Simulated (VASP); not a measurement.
# SnGe2 (P-3m1) in VASP: relaxation of cell and atoms with r2SCAN

Aim: the relaxation of cell and atoms of SnGe2 with r2SCAN.

Program: VASP 6.6.1. These are calculated values, not measurements. Logs are shortened: lines on timing, memory, paths and dates and some standing lists are left out, and cuts for length are marked.

**1. The cell of the first run**

It takes space group P-3m1 (No. 164, trigonal). Conventional cell: a = 4.298 Å, b = 4.298 Å, c = 10.537 Å, α = 90.00°, β = 90.00°, γ = 120.00°. Within 3.3 Å of Ge (site symmetry 3m) lie 1 Ge at 2.49 Å and 3 Sn at 2.66 Å. Ge (site symmetry 3m) has 3 Ge at 2.59 Å and 1 Sn at 2.70 Å within 3.4 Å. Within 3.5 Å of Sn (site symmetry 3m) lie 4 Ge at 2.66 to 2.70 Å.

**2. Relaxation of cell and atoms, r2SCAN**

File POSCAR:

```
SnGe2
1.0
    4.2982237541      0.0000000000      0.0000000000
   -2.1491118771      3.7223709622      0.0000000000
    0.0000000000      0.0000000000     10.5369233705
Ge Sn
4 2
Direct
    0.0000000000      0.0000000000      0.8820545250
    0.6666666667      0.3333333333      0.5350820869
    0.3333333333      0.6666666667      0.4649179131
    0.0000000000      0.0000000000      0.1179454750
    0.3333333333      0.6666666667      0.2086912130
    0.6666666667      0.3333333333      0.7913087870
```

File INCAR.step1:

```
SYSTEM = SnGe2
PREC = Accurate
ENCUT = 600
ISMEAR = -1
SIGMA = 0.02
LREAL = .FALSE.
LASPH = .TRUE.
NELM = 60
GGA = PE
ALGO = Normal
EDIFF = 1E-4
LWAVE = .TRUE.
LCHARG = .FALSE.
```

File INCAR.step2:

```
SYSTEM = SnGe2
PREC = Accurate
ENCUT = 600
EDIFF = 1E-6
ISMEAR = -1
SIGMA = 0.02
LREAL = .FALSE.
LASPH = .TRUE.
NELM = 60
ALGO = Normal
ISIF = 3
LWAVE = .FALSE.
LCHARG = .FALSE.
METAGGA = R2SCAN
LMIXTAU = .TRUE.
IBRION = 2
NSW = 80
EDIFFG = -0.005
ISTART = 1
```

File KPOINTS:

```
Automatic mesh
0
G
  6 6 2
  0 0 0
```

Potentials or basis: VASP PAW PBE potentials, release 64 (Ge_d, Sn_d).

Launch:

```console
cat potpaw_PBE.64/Ge_d/POTCAR potpaw_PBE.64/Sn_d/POTCAR > POTCAR
cp INCAR.step1 INCAR
mpirun -np 1 vasp_std > vasp.out
cp INCAR.step2 INCAR
mpirun -np 1 vasp_std > vasp.out
```

OUTCAR:

```text
SYSTEM = SnGe2
   PREC = Accurate
   ENCUT = 600
   EDIFF = 1E-6
   ISMEAR = -1
   LREAL = .FALSE.
   LASPH = .TRUE.
   NELM = 60
   ISIF = 3
   METAGGA = R2SCAN
   IBRION = 2
   NSW = 80
   EDIFFG = -0.005
   ISTART = 1

 ion  position               nearest neighbor table
   1  0.000  0.000  0.882-   4 2.49   6 2.66   6 2.66   6 2.66
   2  0.667  0.333  0.535-   3 2.59   3 2.59   3 2.59   6 2.70
   3  0.333  0.667  0.465-   2 2.59   2 2.59   2 2.59   5 2.70
   4  0.000  0.000  0.118-   1 2.49   5 2.66   5 2.66   5 2.66
   5  0.333  0.667  0.209-   4 2.66   4 2.66   4 2.66   3 2.70
   6  0.667  0.333  0.791-   1 2.66   1 2.66   1 2.66   2 2.70

  LATTYP: Found a hexagonal cell.
 ALAT       =     4.2982237541
 C/A-ratio  =     2.4514599456

  Lattice vectors:

 A1 = (   4.2982237541,   0.0000000000,   0.0000000000)
 A2 = (  -2.1491118771,   3.7223709622,   0.0000000000)
 A3 = (   0.0000000000,   0.0000000000,  10.5369233705)

Analysis of symmetry for initial positions (statically):
=====================================================================
 Subroutine PRICEL returns:
 Original cell was already a primitive cell.

 Routine SETGRP: Setting up the symmetry group for a
 hexagonal supercell.

 Subroutine GETGRP returns: Found 12 space group operations
 (whereof 12 operations were pure point group operations)
 out of a pool of 24 trial point group operations.

The static configuration has the point symmetry D_3d.

Analysis of symmetry for dynamics (positions and initial velocities):
=====================================================================
 Subroutine PRICEL returns:
 Original cell was already a primitive cell.

 Routine SETGRP: Setting up the symmetry group for a
 hexagonal supercell.

 Subroutine GETGRP returns: Found 12 space group operations
 (whereof 12 operations were pure point group operations)
 out of a pool of 24 trial point group operations.

The dynamic configuration has the point symmetry D_3d.

 Subroutine INISYM returns: Found 12 space group operations
 (whereof 12 operations are pure point group operations),
 and found     1 'primitive' translations

----------------------------------------------------------------------------------------

                                     Primitive cell

  volume of cell :     168.5864

  direct lattice vectors                    reciprocal lattice vectors
     4.298223754  0.000000000  0.000000000     0.232654244  0.134322991  0.000000000
    -2.149111877  3.722370962  0.000000000     0.000000000  0.268645981  0.000000000
     0.000000000  0.000000000 10.536923371     0.000000000  0.000000000  0.094904363

  length of vectors
     4.298223754  4.298223754 10.536923371     0.268645981  0.268645981  0.094904363

  position of ions in fractional coordinates (direct lattice)
     0.000000000  0.000000000  0.882054525
     0.666666667  0.333333333  0.535082087
     0.333333333  0.666666667  0.464917913
     0.000000000  0.000000000  0.117945475
     0.333333333  0.666666667  0.208691213
     0.666666667  0.333333333  0.791308787

  ion indices of the primitive-cell ions
   primitive index   ion index
                 1           1
                 2           2
                 3           3
                 4           4
                 5           5
                 6           6

----------------------------------------------------------------------------------------

 KPOINTS: Automatic mesh

Automatic generation of k-mesh.
 Grid dimensions read from file:
 generate k-points for:    6    6    2

 Generating k-lattice:

  Cartesian coordinates                     Fractional coordinates (reciprocal lattice)
     0.038775707  0.022387165  0.000000000     0.166666667 -0.000000000  0.000000000
     0.000000000  0.044774330  0.000000000     0.000000000  0.166666667  0.000000000
     0.000000000  0.000000000  0.047452181     0.000000000  0.000000000  0.500000000

  Length of vectors
     0.044774330  0.044774330  0.047452181

  Shift w.r.t. Gamma in fractional coordinates (k-lattice)
     0.000000000  0.000000000  0.000000000

 Subroutine IBZKPT returns following result:
 ===========================================

 Found     14 irreducible k-points:

 Following reciprocal coordinates:
            Coordinates               Weight
  0.000000  0.000000  0.000000      1.000000
  0.166667  0.000000  0.000000      6.000000
  0.333333  0.000000  0.000000      6.000000
  0.500000  0.000000  0.000000      3.000000
  0.166667  0.166667  0.000000      6.000000
  0.333333  0.166667  0.000000     12.000000
  0.333333  0.333333  0.000000      2.000000
  0.000000  0.000000  0.500000      1.000000
  0.166667  0.000000  0.500000      6.000000
  0.333333  0.000000  0.500000      6.000000
  0.500000  0.000000  0.500000      3.000000
  0.166667  0.166667  0.500000      6.000000
  0.333333  0.166667  0.500000     12.000000
  0.333333  0.333333  0.500000      2.000000
   k-points           NKPTS =     14   k-points in BZ     NKDIM =     14   number of bands    NBANDS=     50
   number of dos      NEDOS =    301   number of ions     NIONS =      6
   total plane-waves  NPLWV = 108864
   dimension x,y,z NGX =    36 NGY =   36 NGZ =   84
   dimension x,y,z NGXF=    72 NGYF=   72 NGZF=  168
   ions per type =               4   2
   NGX,Y,Z   is equivalent  to a cutoff of  13.92, 13.92, 13.25 a.u.
   NGXF,Y,Z  is equivalent  to a cutoff of  27.85, 27.85, 26.51 a.u.
 SYSTEM =  SnGe2
   PREC   = accura    normal or accurate (medium, high low for compatibility)
   ISTART =      1    job   : 0-new  1-cont  2-samecut
   ICHARG =      0    charge: 1-file 2-atom 10-const
   ISPIN  =      1    spin polarized calculation?
   LNONCOLLINEAR =      F non collinear calculations
   LSORBIT =      F    spin-orbit coupling
   LASPH  =      T    aspherical Exc in radial PAW
   ENCUT  =  600.0 eV  44.10 Ry    6.64 a.u.   8.58  8.58 21.04*2*pi/ulx,y,z
   NELM   =     60;   NELMIN=  2; NELMDL=  0     # of ELM steps
   EDIFF  = 0.1E-05   stopping-criterion for ELM
   LREAL  =      F    real-space projection
   EDIFFG = -.5E-02   stopping-criterion for IOM
   NSW    =     80    number of steps for IOM
   IBRION =      2    ionic relax: 0-MD 1-quasi-New 2-CG
   NFREE  =      1    steps in history (QN), initial steepest desc. (CG)
   ISIF   =      3    stress and relaxation
   ISYM   =      2    0-nonsym 1-usesym 2-fastsym
   POTIM  = 0.5000    time-step for ionic-motion
   TEBEG  =    0.0;   TEEND  =   0.0 temperature during run
   PSTRESS=    0.0 pullay stress
   NELECT =      84.0000    total number of electrons
   NUPDOWN=      -1.0000    fix difference up-down
   EMIN   =  10.00;   EMAX   =-10.00  energy-range for DOS
   EFERMI =   0.00;   METHOD = LEGACY
   ISMEAR =    -1;   SIGMA  =   0.02  broadening in eV -4-tet -1-fermi 0-gaus
   EFERMI_NEDOS =   21; number of points for ismear=-14 and -15
   IALGO  =     38    algorithm
   IMIX   =      4    mixing-type and parameters
     AMIX     =   0.40;   BMIX     =  1.00
     AMIX_MAG =   1.60;   BMIX_MAG =  1.00
  volume/ion in A,a.u.               =      28.10       189.61
  Fermi-wavevector in a.u.,A,eV,Ry     =   1.297858  2.452596 22.918126  1.684435
  Thomas-Fermi vector in A             =   2.429223
   LORBIT       =      0    0 simple, 1 ext, 2 COOP (PROOUT), +10 PAW based schemes
   METAGGA = R2SCAN    functional components
   LHFCALC =     F    Hartree Fock is set to
   AEXX    =    0.0000 exact exchange contribution
   IVDW    =     0    specifies the selected vdW correction
   LEPSILON=     F    determine dielectric tensor
   LRPA    =     F    only Hartree local field effects (RPA)
 conjugate gradient relaxation of ions
 non-spin polarized calculation
  energy-cutoff  :      600.00
  volume of cell :      168.59
 maximum number of plane-waves:      5665
 NGX is ok and might be reduce to    36
   NGX = 17   NGY = 17   NGZ = 43

--------------------------------------- Ionic step        1  -------------------------------------------

 number of electron      84.0000021 magnetization

 Free energy of the ion-electron system (eV)
  ---------------------------------------------------
  ext. energy  EPLUGINS =         0.00000000
  ---------------------------------------------------
  free energy    TOTEN  =      -104.55623230 eV

  energy without entropy =     -104.55491750  energy(sigma->0) =     -104.55557490

 E-fermi :   4.5263     XC(G=0): -10.0171

 val. band max:        4.5209877747   @ k =   0.0000   0.0000   0.0000
 cond. band min:       4.5580693998   @ k =   0.5000   0.0000   0.5000
 fundamental gap:      0.0370816250
 Fermi energy:         4.5262621463

 k-point     1 :       0.0000    0.0000    0.0000
  band No.  band energies     occupation
      1     -21.0072      2.00000
      2     -21.0072      2.00000
      3     -20.9623      2.00000
      4     -20.9622      2.00000
      5     -20.9458      2.00000
      6     -20.9045      2.00000
[... 844 lines left out ...]
  FREE ENERGIE OF THE ION-ELECTRON SYSTEM (eV)
  ---------------------------------------------------
  free  energy   TOTEN  =      -104.6119096003 eV

  energy  without entropy=     -104.6116173151  energy(sigma->0) =     -104.61176346

[... ionic steps 4 to 10 ...]

--------------------------------------- Ionic step       11  -------------------------------------------

 number of electron      84.0000034 magnetization

------------------------ aborting loop because EDIFF is reached ----------------------------------------

  FORCE on cell =-STRESS in cart. coord.  units (eV):
  Direction    XX          YY          ZZ          XY          YZ          ZX
  --------------------------------------------------------------------------------------
  -------------------------------------------------------------------------------------
  Total        0.0328256      0.0328256      0.0013703     -0.0000000      0.0000000      0.0000000
  in kB        0.3258984      0.3258984      0.0136042     -0.0000000      0.0000000      0.0000000
  external PRESSURE =       0.2218003 kB  Pullay stress =       0.0000000 kB
[... 65 lines left out ...]
  energy  without entropy=     -104.6117187787  energy(sigma->0) =     -104.61189340

--------------------------------------- Ionic step       13  -------------------------------------------

 number of electron      84.0000034 magnetization

 Free energy of the ion-electron system (eV)
  ---------------------------------------------------
  ext. energy  EPLUGINS =         0.00000000
  ---------------------------------------------------
  free energy    TOTEN  =      -104.61207797 eV

  energy without entropy =     -104.61172891  energy(sigma->0) =     -104.61190344

 E-fermi :   5.0184     XC(G=0): -10.2314

 val. band max:        4.9672075017   @ k =   0.0000   0.0000   0.0000
 cond. band min:       5.0956752017   @ k =   0.5000   0.0000   0.5000
 fundamental gap:      0.1284677000
 Fermi energy:         5.0183849778

 k-point     1 :       0.0000    0.0000    0.0000
  band No.  band energies     occupation
      1     -20.6126      2.00000
      2     -20.6126      2.00000
      3     -20.5631      2.00000
      4     -20.5631      2.00000
      5     -20.5444      2.00000
      6     -20.4999      2.00000
[... 764 lines left out ...]
  FREE ENERGIE OF THE ION-ELECTRON SYSTEM (eV)
  ---------------------------------------------------
  free  energy   TOTEN  =      -104.6120779705 eV

  energy  without entropy=     -104.6117289106  energy(sigma->0) =     -104.61190344

 reached required accuracy - stopping structural energy minimisation
```

Wall time 85 min (1 thread of Oxide Virtual Turin-like, shared host); peak memory 0.41 GiB.

Results:

```
Free energy                           : -104.6121 eV
Relaxed volume                        : 26.90 Å³/atom
Relaxed cell                          : a = 4.242 Å, b = 4.242 Å, c = 10.359 Å, α = 90.00°, β = 90.00°, γ = 120.00°
Space group after relaxing (to 0.1 Å) : P-3m1 (No. 164)
Energy gained by relaxing             : 9.3 meV/atom
Ionic steps                           : 13
Pressure after relaxing               : 0.0 GPa
Largest force after relaxing          : 0.004 eV/Å
Band gap on the k mesh                : zero (bands 42 and 43 overlap by 0.28 eV)
```

Forces in eV/Å, atoms in the order of the input:
```
Ge   0.000  0.000  0.001
Ge   0.000  0.000  0.002
Ge   0.000  0.000 -0.002
Ge   0.000  0.000 -0.001
Sn   0.000  0.000 -0.004
Sn   0.000  0.000  0.004
```

The path:
```
step  energy change (eV)  largest force (eV/Å)  pressure (GPa)  volume (Å³)
   1              0.0000                0.0905           -2.24       168.59
   2             -0.0503                0.0256            0.83       159.19
   3             -0.0557                0.0260            0.03       161.26
   4             -0.0557                0.0270           -0.04       161.41
   5             -0.0558                0.0197           -0.02       161.43
   6             -0.0558                0.0132           -0.02       161.45
   7             -0.0558                0.0061            0.02       161.37
   8             -0.0558                0.0067           -0.01       161.38
   9             -0.0558                0.0053           -0.01       161.38
  10             -0.0558                0.0061            0.02       161.37
  11             -0.0558                0.0070            0.02       161.38
  12             -0.0558                0.0047           -0.03       161.48
  13             -0.0558                0.0039           -0.01       161.43
```

Final structure:
```yaml
crystal:
  lattice:
    - [4.24194, 0.00000, 0.00000]
    - [-2.12097, 3.67363, 0.00000]
    - [0.00000, 0.00000, 10.35911]
  atoms:
    - { symbol: Ge, position: [0.00000, 0.00000, 0.88181] }
    - { symbol: Ge, position: [0.66667, 0.33333, 0.53547] }
    - { symbol: Ge, position: [0.33333, 0.66667, 0.46453] }
    - { symbol: Ge, position: [0.00000, 0.00000, 0.11819] }
    - { symbol: Sn, position: [0.33333, 0.66667, 0.20812] }
    - { symbol: Sn, position: [0.66667, 0.33333, 0.79188] }
```

Levels at points of the mesh, in eV from the Fermi level:
```
           k point  band 39  band 40  band 41  band 42  band 43  band 44  band 45  band 46
(0.00, 0.00, 0.00)    -1.11    -0.98    -0.05     0.10     0.10     0.63     0.65     2.45
(0.50, 0.00, 0.00)    -2.88    -2.87    -2.15    -1.66     0.77     0.91     1.37     1.96
(0.00, 0.00, 0.50)    -0.84    -0.84    -0.41    -0.17    -0.17     0.67     1.50     2.91
(0.50, 0.00, 0.50)    -2.82    -2.61    -1.41    -1.32     0.08     1.12     1.28     2.66
```

Caveat: semilocal functionals underestimate gaps, and a narrow one can read as zero; the PAW data sets were made with another functional, which shifts forces and pressure a little; spin-orbit coupling is left out, which moves the levels of the heavy elements.

The gap in the log of VASP goes by the Fermi energy; the results here count the filled bands.